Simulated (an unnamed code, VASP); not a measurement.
# TeMo2: VASP beside the unnamed code

```
Te Mo
1.0
    -1.86088    1.86088    4.43725
     1.86088   -1.86088    4.43725
     1.86088    1.86088   -4.43725
Te Mo
1 2
Direct
  0.00000 0.00000 0.00000
  0.75000 0.25000 0.50000
  0.25000 0.75000 0.50000
```

Change from the starting cell: species swapped into the SiPt2 type (I4/mmm, No. 139).

Alike in both runs: functional PBE; k mesh 6 × 6 × 6; occupations gaussian, width 0.2 eV; no spin polarisation.

The unnamed code relaxed the structure, and its values are those at the end. VASP's run is a single point on that final structure, the one shown.

|  | VASP | unnamed code |
| --- | --- | --- |
| version | VASP 6.6.1 | unnamed code |
| potentials or method | VASP PAW PBE potentials, release 64 (Te, Mo_sv), cutoff 500 eV | scalar-relativistic, plane waves, PAW |
| valence electrons in the cell | 34 | 44 |

```csv
,VASP,unnamed code,unnamed code less VASP
gap on the k mesh at the Fermi level (eV),none,none,-
pressure (GPa),0.3,0.1,-0.15
```

A gap of «none» marks a metal or a gap that the smearing closes. With one functional, cell and mesh, what is left measures potentials, basis and numerics. VASP's potentials hold 34 valence electrons a cell and the unnamed code's 44, so a difference there can come from the potentials and not from the codes.

The k mesh is coarse, so the values compare programs but aren't converged. Neither program's run includes spin-orbit coupling.

Cost of the runs:

|  | VASP | unnamed code |
| --- | --- | --- |
| wall time | not given | 51 s |
| run on | 1 core | 1 thread |
| processor | AMD EPYC 9R45 (Zen 5) | Arm Neoverse V1 |
| launch command | `mpirun -np 1 vasp_std > vasp.out` | `dft run input.yaml --threads 1 --pin off --max-ram 2560MiB --backend cpu --events-out ev --progress --plain --runs-dir out` |

Each time is that of a single run on a shared host, so it is rough. The unnamed code's time covers its whole relaxation, of 15 steps. The unnamed code was a development build. These times show the scale of the cost.
